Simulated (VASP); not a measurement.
Runs of VASP 6.6.1 on MgPd. The structure is that of space group Amm2 (No. 38), or close to it. The cells are those of the table. 

| cell | gap on the mesh (eV) | pressure (GPa) | largest force (eV/Å) |
| --- | --- | --- | --- |
| a = 3.160 Å, 2 atoms | none | (a) | 0.82 |
| a = 3.160 Å, 2 atoms | none | -3.9 | 0.86 |
| a = 3.155 Å, 2 atoms | none | -3.6 | 0.83 |
| a = 3.165 Å, 2 atoms | none | -4.5 | 0.80 |

Alike in all rows: task single point; level LDA; potentials or basis VASP PAW LDA potentials, release 64 (Mg, Pd); no spin polarisation; k mesh 6 × 6 × 6; cutoff (eV) 520; smearing fermi-dirac 0.1 eV.

Task: Estimate the missing entries.

Result: (a) -4.0.

Caveats: the cell stands under tension.

A k mesh can miss the band edges, and the runs leave out spin-orbit coupling on Pd.

A gap of «none» marks levels without a gap at the run's occupations.

Run times: 4 timed runs behind this (LDA single point; inputs of 2 atoms) needed 20 to 21 s of wall time each, on one MPI rank of AMD EPYC 7R13 (Zen 3). Launch command: `mpirun -np 1 vasp_std > vasp.out`. The hosts were shared with other jobs.
